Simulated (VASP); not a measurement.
# ScAlN2 (P3m1) in VASP: notebook, part 2 of 2

VASP 6.6.1. Earlier steps stand in the parts before.

## 3. Single point, PBE (11.73 Å³/atom)

This run uses another cell than the first one, of 11.73 Å³/atom.

Input file INCAR:

```
SYSTEM = ScAlN2
  ALGO = Normal
  EDIFF = 1E-6
  ENCUT = 600
  GGA = PE
  GGA_COMPAT = .False.
  ISIF = 2
  ISMEAR = 0
  LASPH = .True.
  LCHARG = .True.
  LELF = .True.
  LREAL = .False.
  LVHAR = .True.
  LWAVE = .False.
  NBANDS = 20
  NELM = 120
  PREC = Accurate
  SIGMA = 0.01
```

Input file KPOINTS:

```
k-points
0
Gamma
  6 6 2
  0 0 0
```

Input file POSCAR:

```
ScAlN2
1.0
    3.2659765999      0.0000000000      0.0000000000
   -1.6329883000      2.8284187037      0.0000000000
    0.0000000000      0.0000000000      5.0790559758
Al Sc N
1 1 2
Direct
    0.3333333333      0.6666666667     -0.0010057902
    0.6666666667      0.3333333333      0.4856997081
    0.3333333333      0.6666666667      0.3620601104
    0.6666666667      0.3333333333      0.9032459717
```

Potentials or basis: VASP PAW PBE potentials, release 64 (Al, Sc_sv, N).

Launch:

```console
$ cat potpaw_PBE.64/Al/POTCAR potpaw_PBE.64/Sc_sv/POTCAR potpaw_PBE.64/N/POTCAR > POTCAR
$ mpirun -np 1 vasp_std > vasp.out
```

OUTCAR:

```text
SYSTEM = ScAlN2
   EDIFF = 1E-6
   ENCUT = 600
   GGA = PE
   ISIF = 2
   ISMEAR = 0
   LASPH = .True.
   LREAL = .False.
   NELM = 120
   PREC = Accurate

 ion  position               nearest neighbor table
   1  0.333  0.667  0.999-   3 1.84   4 1.95   4 1.95   4 1.95   2 3.11   2 3.11   2 3.11   2 3.22
                             2 3.22   2 3.22
   2  0.667  0.333  0.486-   3 1.99   3 1.99   3 1.99   4 2.12   1 3.11   1 3.11   1 3.11   1 3.22
                             1 3.22   1 3.22
   3  0.333  0.667  0.362-   1 1.84   2 1.99   2 1.99   2 1.99
   4  0.667  0.333  0.903-   1 1.95   1 1.95   1 1.95   2 2.12

  LATTYP: Found a hexagonal cell.
 ALAT       =     3.2659765999
 C/A-ratio  =     1.5551415696

  Lattice vectors:

 A1 = (   3.2659765999,   0.0000000000,   0.0000000000)
 A2 = (  -1.6329883000,   2.8284187037,   0.0000000000)
 A3 = (   0.0000000000,   0.0000000000,   5.0790559758)

Analysis of symmetry for initial positions (statically):
=====================================================================
 Subroutine PRICEL returns:
 Original cell was already a primitive cell.

 Routine SETGRP: Setting up the symmetry group for a
 hexagonal supercell.

 Subroutine GETGRP returns: Found  6 space group operations
 (whereof  6 operations were pure point group operations)
 out of a pool of 24 trial point group operations.

The static configuration has the point symmetry C_3v.

Analysis of symmetry for dynamics (positions and initial velocities):
=====================================================================
 Subroutine PRICEL returns:
 Original cell was already a primitive cell.

 Routine SETGRP: Setting up the symmetry group for a
 hexagonal supercell.

 Subroutine GETGRP returns: Found  6 space group operations
 (whereof  6 operations were pure point group operations)
[... 111 lines left out ...]
   EFERMI_NEDOS =   21; number of points for ismear=-14 and -15
   IALGO  =     38    algorithm
   IMIX   =      4    mixing-type and parameters
     AMIX     =   0.40;   BMIX     =  1.00
     AMIX_MAG =   1.60;   BMIX_MAG =  1.00
  volume/ion in A,a.u.               =      11.73        79.15
  Fermi-wavevector in a.u.,A,eV,Ry     =   1.309278  2.474177 23.323240  1.714210
  Thomas-Fermi vector in A             =   2.439888
   LORBIT       =      0    0 simple, 1 ext, 2 COOP (PROOUT), +10 PAW based schemes
   GGA     = PE    functional components
   LHFCALC =     F    Hartree Fock is set to
   AEXX    =    0.0000 exact exchange contribution
   IVDW    =     0    specifies the selected vdW correction
   LEPSILON=     F    determine dielectric tensor
   LRPA    =     F    only Hartree local field effects (RPA)
 non-spin polarized calculation
 Gauss-broadening in eV      SIGMA  =   0.01
  energy-cutoff  :      600.00
  volume of cell :       46.92
 maximum number of plane-waves:      1604
 NGX is ok and might be reduce to    28
   NGX = 13   NGY = 13   NGZ = 21

 number of electron      24.0000001 magnetization

 Free energy of the ion-electron system (eV)
  ---------------------------------------------------
  ext. energy  EPLUGINS =         0.00000000
  ---------------------------------------------------
  free energy    TOTEN  =       -32.23235767 eV

  energy without entropy =      -32.23235767  energy(sigma->0) =      -32.23235767

 E-fermi :   4.8018     XC(G=0): -10.9224

 val. band max:        4.6132859357   @ k =   0.3333   0.3333   0.5000
 cond. band min:       7.8609561387   @ k =   0.3333   0.3333   0.5000
 fundamental gap:      3.2476702030
 Fermi energy:         4.8018128376

 k-point     1 :       0.0000    0.0000    0.0000
  band No.  band energies     occupation
      1     -41.9739      2.00000
      2     -20.7971      2.00000
      3     -20.5500      2.00000
      4     -20.5500      2.00000
      5      -9.3306      2.00000
      6      -7.3248      2.00000
[... 311 lines left out ...]
     19      13.6101      0.00000
     20      16.1145      0.00000

------------------------ aborting loop because EDIFF is reached ----------------------------------------

  FORCE on cell =-STRESS in cart. coord.  units (eV):
  Direction    XX          YY          ZZ          XY          YZ          ZX
  --------------------------------------------------------------------------------------
  -------------------------------------------------------------------------------------
  Total        3.8318132      3.8318132      3.8040732     -0.0000000      0.0000000     -0.0000000
  in kB      130.8504281    130.8504281    129.9031504     -0.0000000      0.0000000     -0.0000000
  external PRESSURE =     130.5346689 kB  Pullay stress =       0.0000000 kB

 VOLUME and BASIS-vectors are now :
 -----------------------------------------------------------------------------
  energy-cutoff  :      600.00
  volume of cell :       46.92
      direct lattice vectors                 reciprocal lattice vectors
     3.265976600  0.000000000  0.000000000     0.306187129  0.176777222  0.000000000
    -1.632988300  2.828418704  0.000000000     0.000000000  0.353554443  0.000000000
     0.000000000  0.000000000  5.079055976     0.000000000  0.000000000  0.196886982

 POSITION                                       TOTAL-FORCE (eV/Angst)
 -----------------------------------------------------------------------------------
     -0.00000      1.88561      5.07395         0.000000      0.000000     -0.382280
      1.63299      0.94281      2.46690         0.000000     -0.000000      0.275155
     -0.00000      1.88561      1.83892         0.000000     -0.000000      0.017167
      1.63299      0.94281      4.58764        -0.000000     -0.000000      0.089958
 -----------------------------------------------------------------------------------
    total drift:                               -0.000000      0.000000      0.000126

  FREE ENERGIE OF THE ION-ELECTRON SYSTEM (eV)
  ---------------------------------------------------
  free  energy   TOTEN  =       -32.2323576717 eV

  energy  without entropy=      -32.2323576717  energy(sigma->0) =      -32.23235767
```

OSZICAR:

```text
N       E                     dE             d eps       ncg     rms          rms(c)
DAV:   1     0.269489045498E+03    0.26949E+03   -0.13190E+04   560   0.138E+03
DAV:   2    -0.955979571420E+01   -0.27905E+03   -0.26908E+03   580   0.407E+02
DAV:   3    -0.391082492709E+02   -0.29548E+02   -0.28984E+02   824   0.129E+02
DAV:   4    -0.399294344034E+02   -0.82119E+00   -0.81888E+00   856   0.242E+01
DAV:   5    -0.399376894150E+02   -0.82550E-02   -0.82523E-02   668   0.207E+00    0.204E+01
DAV:   6    -0.322499941724E+02    0.76877E+01   -0.33403E+01   924   0.506E+01    0.791E+00
DAV:   7    -0.322655291921E+02   -0.15535E-01   -0.17283E+00   808   0.125E+01    0.578E+00
DAV:   8    -0.322342140704E+02    0.31315E-01   -0.17525E-01   880   0.458E+00    0.530E-01
DAV:   9    -0.322326361881E+02    0.15779E-02   -0.85468E-03   868   0.101E+00    0.423E-01
DAV:  10    -0.322325939570E+02    0.42231E-04   -0.10548E-02   872   0.974E-01    0.172E-01
DAV:  11    -0.322323615284E+02    0.23243E-03   -0.10838E-03   852   0.255E-01    0.470E-02
DAV:  12    -0.322323560118E+02    0.55165E-05   -0.10083E-04   896   0.118E-01    0.934E-03
DAV:  13    -0.322323572701E+02   -0.12583E-05   -0.58238E-06   680   0.205E-02    0.506E-03
DAV:  14    -0.322323576717E+02   -0.40157E-06   -0.88633E-07   540   0.128E-02
   1 F= -.32232358E+02 E0= -.32232358E+02  d E =-.686234-158
```

stdout:

```text
POSCAR found type information on POSCAR AlScN
 POSCAR found :  3 types and       4 ions
 scaLAPACK will be used
 LDA part: xc-table for (Slater+PW92), standard interpolation
 POSCAR, INCAR and KPOINTS ok, starting setup
 FFT: planning ... GRIDC
 FFT: planning ... GRID_SOFT
 FFT: planning ... GRID
 WAVECAR not read
 entering main loop
```

It took 10 s on 1 thread of Intel Xeon 6975P-C (Granite Rapids), shared host; peak memory 0.18 GiB.

What came out:

```
Free energy            : -32.2324 eV
Pressure               : 13.1 GPa
Largest force          : 0.382 eV/Å
Band gap on the k mesh : 3.25 eV
```

Forces on the atoms (eV/Å):
```
Al   0.000  0.000 -0.382
Sc   0.000  0.000  0.275
N    0.000  0.000  0.017
N    0.000  0.000  0.090
```

Stress tensor (GPa, compression positive):
```
13.09  0.00  0.00
 0.00 13.09  0.00
 0.00  0.00 12.99
```

Caveat: the k points lie up to 0.62 Å⁻¹ apart. A k mesh can miss the band edges.

## 4. Single point, PBE

This run uses another cell than the first one, of 12.35 Å³/atom.

Input file INCAR:

```
PREC = Accurate
ENCUT = 600
EDIFF = 1E-6
ISMEAR = 0
SIGMA = 0.01
LREAL = False
LASPH = True
NELM = 120
ALGO = Normal
ISIF = 2
LWAVE = False
LCHARG = False
GGA = PE
NBANDS = 20
GGA_COMPAT = False
```

Input file KPOINTS:

```
Automatic mesh
0
Gamma
  6 6 2
```

Input file POSCAR:

```
ScAlN2
1.0
    3.3222976093      0.0000000000      0.0000000000
   -1.6611488047      2.8771941286      0.0000000000
    0.0000000000      0.0000000000      5.1666431187
Al Sc N
1 1 2
Direct
    0.3333333333      0.6666666667     -0.0010057902
    0.6666666667      0.3333333333      0.4856997081
    0.3333333333      0.6666666667      0.3620601104
    0.6666666667      0.3333333333      0.9032459717
```

Launch:

```console
$ cat potpaw_PBE.64/Al/POTCAR potpaw_PBE.64/Sc_sv/POTCAR potpaw_PBE.64/N/POTCAR > POTCAR
$ mpirun -np 1 vasp_std > vasp.out
```

Run time: 9.9 s. Hardware: 1 thread of Intel Xeon 6975P-C (Granite Rapids), shared host; peak memory 0.18 GiB.

The run converged. Its results:

* Free energy: -32.3575 eV
* Pressure: 3.2 GPa
* Largest force: 0.146 eV/Å
* Band gap on the k mesh: 3.19 eV

Forces on the atoms (eV/Å):
```
Al   0.000  0.000 -0.136
Sc   0.000  0.000  0.146
N    0.000  0.000  0.004
N    0.000  0.000 -0.013
```

Stress tensor (GPa, compression positive):
```
2.96 0.00 0.00
0.00 2.96 0.00
0.00 0.00 3.64
```

Levels at points of the mesh, in eV from the valence-band top:
```
           k point  band 8  band 9  band 10  band 11  band 12  band 13  band 14  band 15  band 16  band 17
(0.00, 0.00, 0.00)   -1.51   -1.51    -0.59    -0.59    -0.32     3.27     5.01     5.01     6.71     7.93
(0.50, 0.00, 0.00)   -2.65   -1.91    -1.48    -0.55    -0.25     3.67     4.89     5.56     5.58     6.61
(0.00, 0.00, 0.50)   -1.56   -1.56    -1.41    -0.59    -0.59     4.86     5.35     5.35     6.15     7.97
(0.50, 0.00, 0.50)   -2.66   -1.76    -1.70    -0.26    -0.23     3.78     4.80     5.59     5.80     6.98
```

Caveat: the k points lie up to 0.61 Å⁻¹ apart.

## 5. Single point, PBE (12.96 Å³/atom)

This run uses another cell than the first one, of 12.96 Å³/atom.

Input file INCAR:

```
SYSTEM = ScAlN2
PREC     = Accurate       ! precision mode
ENCUT    = 600            ! plane-wave cutoff, eV
EDIFF    = 1E-6           ! SCF threshold, eV
ISMEAR   = 0              ! smearing method
SIGMA    = 0.01           ! smearing width, eV
LREAL    = .FALSE.        ! projectors in reciprocal space
LASPH    = .TRUE.         ! aspherical terms in the spheres
NELM     = 120            ! most SCF steps
ALGO     = Normal         ! electronic algorithm
ISIF     = 2              ! what is computed and relaxed
LWAVE    = .FALSE.        ! write WAVECAR
LCHARG   = .TRUE.         ! write CHGCAR
GGA      = PE             ! functional
LELF     = .TRUE.         ! ELF
LVHAR    = .TRUE.       
NBANDS   = 20             ! bands
GGA_COMPAT= .FALSE.
```

Input file KPOINTS:

```
Automatic mesh
0
G
  6 6 2
  0 0 0
```

Input file POSCAR:

```
ScAlN2
1.0
    3.3767711864      0.0000000000      0.0000000000
   -1.6883855932      2.9243696301      0.0000000000
    0.0000000000      0.0000000000      5.2513572428
Al Sc N
1 1 2
Direct
    0.3333333333      0.6666666667     -0.0010057902
    0.6666666667      0.3333333333      0.4856997081
    0.3333333333      0.6666666667      0.3620601104
    0.6666666667      0.3333333333      0.9032459717
```

Launch:

```console
$ cat potpaw_PBE.64/Al/POTCAR potpaw_PBE.64/Sc_sv/POTCAR potpaw_PBE.64/N/POTCAR > POTCAR
$ mpirun -np 1 vasp_std > vasp.out
```

Wall time 10 s (1 thread of Intel Xeon 6975P-C (Granite Rapids), shared host); peak memory 0.18 GiB.

Results (log left out):

* Free energy: -32.3475 eV
* Pressure: -4.6 GPa
* Largest force: 0.102 eV/Å
* Band gap on the k mesh: 2.96 eV (least direct gap 3.13 eV)

Forces on the atoms (eV/Å):
```
Al   0.000  0.000  0.072
Sc   0.000  0.000  0.034
N    0.000  0.000 -0.004
N    0.000  0.000 -0.102
```

Stress tensor (GPa, compression positive):
```
-4.99  0.00  0.00
 0.00 -4.99  0.00
 0.00  0.00 -3.68
```

Levels at points of the mesh, in eV from the valence-band top:
| k point | band 8 | band 9 | band 10 | band 11 | band 12 | band 13 | band 14 | band 15 | band 16 | band 17 |
| --- | --- | --- | --- | --- | --- | --- | --- | --- | --- | --- |
| (0.00, 0.00, 0.00) | -1.41 | -1.41 | -0.54 | -0.54 | -0.27 | 2.96 | 4.84 | 4.84 | 6.42 | 7.56 |
| (0.50, 0.00, 0.00) | -2.51 | -1.87 | -1.42 | -0.51 | -0.25 | 3.58 | 4.70 | 5.34 | 5.37 | 6.32 |
| (0.00, 0.00, 0.50) | -1.46 | -1.46 | -1.37 | -0.53 | -0.53 | 4.54 | 5.14 | 5.14 | 5.84 | 7.64 |
| (0.50, 0.00, 0.50) | -2.56 | -1.66 | -1.59 | -0.25 | -0.23 | 3.67 | 4.66 | 5.37 | 5.56 | 6.68 |

Caveat: the k points lie up to 0.60 Å⁻¹ apart. A k mesh can miss the band edges.

## 6. Single point, PBE (13.58 Å³/atom)

This run uses another cell than the first one, of 13.58 Å³/atom.

Input file INCAR:

```
  ALGO = Normal
  EDIFF = 1E-6
  ENCUT = 600
  GGA = PE
  GGA_COMPAT = False
  ISIF = 2
  ISMEAR = 0
  LASPH = True
  LCHARG = False
  LREAL = False
  LWAVE = False
  NBANDS = 20
  NELM = 120
  PREC = Accurate
  SIGMA = 0.01
```

Input file KPOINTS:

```
k-points
0
Gamma
  6 6 2
```

Input file POSCAR:

```
ScAlN2
1.0
    3.4295417597      0.0000000000      0.0000000000
   -1.7147708799      2.9700702873      0.0000000000
    0.0000000000      0.0000000000      5.3334229551
Al Sc N
1 1 2
Direct
    0.3333333333      0.6666666667     -0.0010057902
    0.6666666667      0.3333333333      0.4856997081
    0.3333333333      0.6666666667      0.3620601104
    0.6666666667      0.3333333333      0.9032459717
```

Potentials or basis: VASP PAW PBE potentials, release 64 (Al, Sc_sv, N).

Launch:

```console
$ cat potpaw_PBE.64/Al/POTCAR potpaw_PBE.64/Sc_sv/POTCAR potpaw_PBE.64/N/POTCAR > POTCAR
$ mpirun -np 1 vasp_std > vasp.out
```

Run time: 9.9 s. Hardware: 1 thread of Intel Xeon 6975P-C (Granite Rapids), shared host; peak memory 0.18 GiB.

The run converged. Its results:

```
Free energy            : -32.2315 eV
Pressure               : -10.6 GPa
Largest force          : 0.249 eV/Å
Band gap on the k mesh : 2.68 eV (least direct gap 2.90 eV)
```

Forces on the atoms (eV/Å):
```
Al   0.000  0.000  0.249
Sc   0.000  0.000 -0.064
N    0.000  0.000 -0.006
N    0.000  0.000 -0.180
```

Stress tensor (GPa, compression positive):
```
-11.21   0.00   0.00
  0.00 -11.21   0.00
  0.00   0.00  -9.43
```

Levels at points of the mesh, in eV from the valence-band top:
```
           k point  band 9  band 10  band 11  band 12  band 13  band 14  band 15  band 16
(0.00, 0.00, 0.00)   -1.32    -0.49    -0.49    -0.23     2.68     4.67     4.67     6.15
(0.50, 0.00, 0.00)   -1.83    -1.36    -0.48    -0.24     3.49     4.52     5.13     5.17
(0.00, 0.00, 0.50)   -1.37    -1.33    -0.48    -0.48     4.24     4.94     4.94     5.56
(0.50, 0.00, 0.50)   -1.57    -1.49    -0.23    -0.23     3.56     4.52     5.16     5.33
```

Caveat: the k points lie up to 0.59 Å⁻¹ apart.

## 7. Overview

| cell | gap on the mesh (eV) | pressure (GPa) | largest force (eV/Å) |
| --- | --- | --- | --- |
| a = 3.208, b = 3.208, c = 4.988 Å, angles 90.0, 90.0, 120.0°, 4 atoms | 3.30 | 25.6 | 0.67 |
| a = 3.266, b = 3.266, c = 5.079 Å, angles 90.0, 90.0, 120.0°, 4 atoms | 3.25 | 13.1 | 0.38 |
| a = 3.322, b = 3.322, c = 5.167 Å, angles 90.0, 90.0, 120.0°, 4 atoms | 3.19 | 3.2 | 0.15 |
| a = 3.377, b = 3.377, c = 5.251 Å, angles 90.0, 90.0, 120.0°, 4 atoms | 2.96 | -4.6 | 0.10 |
| a = 3.430, b = 3.430, c = 5.333 Å, angles 90.0, 90.0, 120.0°, 4 atoms | 2.68 | -10.6 | 0.25 |

Alike in all rows: task single point; level PBE; potentials or basis VASP PAW PBE potentials, release 64 (Al, Sc_sv, N); no spin polarisation; k mesh 6 × 6 × 2; cutoff (eV) 600; smearing gaussian 0.01 eV.

Caveats: all runs use coarse meshes.

Total energies depend on the potentials used, so only differences within one code and one set of settings carry meaning.
